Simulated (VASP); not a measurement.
Write the native input for VASP 6.6.1 that does the following.

| Property | Result |
| --- | --- |
| Task | single point |
| Functional | PBE |
| Dispersion | D3(BJ) |
| Potentials or basis | VASP PAW PBE potentials, release 64 (Zn, Se) |
| Cutoff | 500 eV |
| k mesh | 6 × 6 × 6 |
| Occupations | gaussian, width 0.1 eV |
| Spin | no spin polarisation |
| Dipole correction | no |
| Further INCAR settings | ALGO = Normal; EDIFF = 1e-06; NBANDS = 16 |

The structure of ZnSe lies in POSCAR:

```
ZnSe
1.0
    0.0000000000      2.8338000000      2.8338000000
    2.8338000000      0.0000000000      2.8338000000
    2.8338000000      2.8338000000      0.0000000000
Zn Se
1 1
Direct
    0.0000000000      0.0000000000      0.0000000000
    0.2500000000      0.2500000000      0.2500000000
```

One way to write it, as run:

INCAR

```
ALGO = Normal ; EDIFF = 1E-6
ENCUT = 500 ; GGA = PE
GGA_COMPAT = F ; ISIF = 2
ISMEAR = 0 ; IVDW = 12
LASPH = T ; LCHARG = F
LREAL = F ; LWAVE = F
NBANDS = 16 ; NELM = 120
PREC = Accurate ; SIGMA = 0.1
```

KPOINTS

```
k-points
0
Gamma
  6 6 6
```

Potentials or basis: VASP PAW PBE potentials, release 64 (Zn, Se).

Run with:

```sh
$ cat potpaw_PBE.64/Zn/POTCAR potpaw_PBE.64/Se/POTCAR > POTCAR
$ mpirun -np 1 vasp_std > vasp.out
```

It gave:

```
Pressure                   : -0.2 GPa
Band gap on the k mesh     : 1.29 eV
Dispersion energy per atom : -0.322 eV
```

It took 14 s on 1 thread of Intel Xeon 8481C (shared host), peak memory 0.18 GiB.
